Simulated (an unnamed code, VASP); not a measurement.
# CdO in VASP and in the unnamed code

The input INCAR:

```
ALGO     = Normal         # electronic algorithm
EDIFF    = 1E-6           # SCF threshold, eV
ENCUT    = 600            # plane-wave cutoff, eV
GGA      = PE             # functional
GGA_COMPAT= F            
ISIF     = 2              # what is computed and relaxed
ISMEAR   = -1             # smearing method
LASPH    = T              # aspherical terms in the spheres
LCHARG   = T              # write CHGCAR
LELF     = T              # ELF
LREAL    = F              # projectors in reciprocal space
LVHAR    = T            
LWAVE    = F              # write WAVECAR
NBANDS   = 16             # bands
NELM     = 120            # most SCF steps
PREC     = Accurate       # precision mode
SIGMA    = 0.04           # smearing width, eV
```

The input KPOINTS:

```
k-points
0
Gamma
  6 6 6
```

POSCAR

```
CdO
1.0
    0.0000000000      2.3495000000      2.3495000000
    2.3495000000      0.0000000000      2.3495000000
    2.3495000000      2.3495000000      0.0000000000
Cd O
1 1
Direct
    0.0000000000      0.0000000000      0.0000000000
    0.5000000000      0.5000000000      0.5000000000
```

File input.yaml:

```yaml
crystal:
  lattice:
    - [0.0, 2.3495, 2.3495]
    - [2.3495, 0.0, 2.3495]
    - [2.3495, 2.3495, 0.0]
  atoms:
    - { symbol: Cd, position: [0.0, 0.0, 0.0] }
    - { symbol: O, position: [0.5, 0.5, 0.5] }
kpoints:
  mp_grid: { grid: [6, 6, 6] }
scf:
  occupations: { method: fermi_dirac, width: 0.04 }
hamiltonian:
  xc: pbe
  pseudopotentials: { kind: all_electron, lapw: { basis_error: 0.002 } }
output:
  forces: true
  stress: true
  eigenvalues: true
```

Alike in both runs: task single point; functional PBE; k mesh 6 × 6 × 6; occupations fermi-dirac, width 0.04 eV; no spin polarisation.

|  | VASP | unnamed code |
| --- | --- | --- |
| version | VASP 6.6.1 | unnamed code |
| potentials or method | VASP PAW PBE potentials, release 64 (Cd, O), cutoff 600 eV | all-electron LAPW, scalar-relativistic |

|  | VASP | unnamed code | unnamed code less VASP |
| --- | --- | --- | --- |
| gap on the k mesh at the Fermi level (eV) | none | none | - |
| pressure (GPa) | 7.4 | 6.1 | -1.27 |

A gap of «none» marks a metal or a gap that the smearing closes. The unnamed code ran all-electron here, and VASP with PAW potentials.

The k mesh is coarse, so the values compare programs but aren't converged.

How long it took:

- unnamed code: 1.2 s of wall time on 1 thread of an AMD EPYC 9R45 (Zen 5), started by `dft run input.yaml --threads 1 --pin off --max-ram 2560MiB --backend cpu --events-out ev --progress --plain --runs-dir out`.

Each run was timed once on a shared host, so it is rough. A time includes anything else that the run computed. The unnamed code was a development build.
